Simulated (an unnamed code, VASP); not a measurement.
# One calculation of CdS, two programs

INCAR

```
SYSTEM = CdS
  ALGO = Normal
  EDIFF = 1E-7
  EDIFFG = -0.002
  ENCUT = 630
  GGA_COMPAT = .False.
  IBRION = 2
  ISIF = 3
  ISMEAR = 0
  LASPH = .True.
  LCHARG = .False.
  LREAL = .False.
  LWAVE = .False.
  NELM = 120
  NELMIN = 4
  NSW = 100
  PREC = Accurate
  SIGMA = 0.02
```

The input KPOINTS:

```
k-points
0
Gamma
  9 9 4
  0 0 0
```

POSCAR

```
CdS
1.0
    4.1688381000      0.0000000000      0.0000000000
   -2.0844190500      3.6103197000      0.0000000000
    0.0000000000      0.0000000000      6.7796174100
Cd S
2 2
Direct
    0.6666666700      0.3333333300      0.5002243700
    0.3333333300      0.6666666700      0.0002243700
    0.6666666700      0.3333333300      0.8767756300
    0.3333333300      0.6666666700      0.3767756300
```

Input for the unnamed code:

```yaml
crystal:
  lattice:
    - [4.1688381, 0.0, 0.0]
    - [-2.08441905, 3.6103197, 0.0]
    - [0.0, 0.0, 6.77961741]
  atoms:
    - { symbol: Cd, position: [0.66666667, 0.33333333, 0.50022437] }
    - { symbol: Cd, position: [0.33333333, 0.66666667, 0.00022437] }
    - { symbol: S, position: [0.66666667, 0.33333333, 0.87677563] }
    - { symbol: S, position: [0.33333333, 0.66666667, 0.37677563] }
basis:
  ecutwfc: 600.0
kpoints:
  mp_grid: { grid: [9, 9, 4] }
hamiltonian:
  xc: lda
  pseudopotentials: { kind: paw, paw: { folder: soft_1 } }
scf:
  occupations: { method: gaussian, width: 0.02 }
output:
  forces: true
  stress: true
  eigenvalues: true
  write_density: true
  write_potential: true
  elf: true
  volumetric_format: npy
relax:
  adjacent_minimum: "off"
  f_tol: 0.002
  max_steps: 80
  cell: { stress_tol: 0.02 }
```

Alike in both runs: task relaxation of cell and atoms; functional LDA; k mesh 9 × 9 × 4; occupations gaussian, width 0.02 eV; no spin polarisation.

```csv
,VASP,unnamed code
version,VASP 6.6.1,unnamed code
potentials or method,"VASP PAW LDA potentials, release 64 (Cd_sv_GW, S)","scalar-relativistic, plane waves, PAW"
plane-wave cutoff (eV),630,600
valence electrons in the cell,52,52
```

The unnamed code gave:

- gap on the k mesh at the Fermi level, each at its own relaxed structure (eV): 1.03
- relaxed volume (Å³/atom): 23.85
- relaxed length of the cell vector where the two differ most in proportion (Å): 4.074

Question: What did VASP give for the same quantities?

Answer: gap on the k mesh at the Fermi level, each at its own relaxed structure (eV): 1.05; relaxed volume (Å³/atom): 23.88; relaxed length of the cell vector where the two differ most in proportion (Å): 4.076.

The unnamed code warns that its potentials were made for another functional, while VASP's fit it. LDA's correlation is that of Perdew and Zunger in VASP and of Perdew and Wang (1992) in the unnamed code.

Time and hardware:

- unnamed code: 64 s of wall time on 2 threads of an Intel Xeon Platinum 8259CL (Skylake/Cascade Lake), started by `dft run input.yaml --threads 2 --pin off --max-ram 6144MiB --backend cpu --events-out ev --progress --plain --runs-dir out`.

Each run was timed once on a host shared with other jobs, which can slow it. The unnamed code's time covers its whole relaxation, of 6 steps. The unnamed code was a development build.
